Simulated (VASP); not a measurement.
Wanted: the native input for a VASP 6.6.1 run.

- Task: single point
- Functional: PBEsol
- Dispersion: D4
- Potentials or basis: VASP PAW PBE potentials, release 64 (Zr_sv)
- Cutoff: 500 eV
- k mesh: 15 × 15 × 8
- Occupations: gaussian, width 0.1 eV
- Spin: no spin polarisation
- Dipole correction: no
- Further INCAR settings: ALGO = Normal; EDIFF = 1e-06; NBANDS = 19

The structure of Zr lies in POSCAR:

```
Zr
1.0
    3.1732991193      0.0000000000      0.0000000000
   -1.5866495597      2.7481576511      0.0000000000
    0.0000000000      0.0000000000      5.1073712892
Zr
2
Direct
    0.3333333333      0.6666666667      0.2500000000
    0.6666666667      0.3333333333      0.7500000000
```

The input as run:

INCAR

```
PREC     = Accurate       # precision mode
ENCUT    = 500            # plane-wave cutoff, eV
EDIFF    = 1E-6           # SCF threshold, eV
ISMEAR   = 0              # smearing method
SIGMA    = 0.1            # smearing width, eV
LREAL    = False          # projectors in reciprocal space
LASPH    = True           # aspherical terms in the spheres
NELM     = 120            # most SCF steps
ALGO     = Normal         # electronic algorithm
ISIF     = 2              # what is computed and relaxed
LWAVE    = False          # write WAVECAR
LCHARG   = True           # write CHGCAR
GGA      = PS             # functional
IVDW     = 13             # dispersion correction
LELF     = True           # ELF
LVHAR    = True         
NBANDS   = 19             # bands
GGA_COMPAT= False
```

KPOINTS

```
Automatic mesh
0
Gamma
  15 15 8
```

Potentials or basis: VASP PAW PBE potentials, release 64 (Zr_sv).

Run with:

```sh
$ cat potpaw_PBE.64/Zr_sv/POTCAR > POTCAR
$ mpirun -np 1 vasp_std > vasp.out
```

It gave:

| Quantity | Value |
| --- | --- |
| Pressure | 0.0 GPa |
| Band gap on the k mesh | zero (bands 12 and 13 overlap by 1.33 eV) |
| Dispersion energy per atom | -0.125 eV |

Caveat: the PAW data sets were made with another functional, which shifts forces and pressure a little.

Wall time 64 s on 1 thread of Intel Xeon 8481C, with other jobs on the host, peak memory 0.22 GiB.
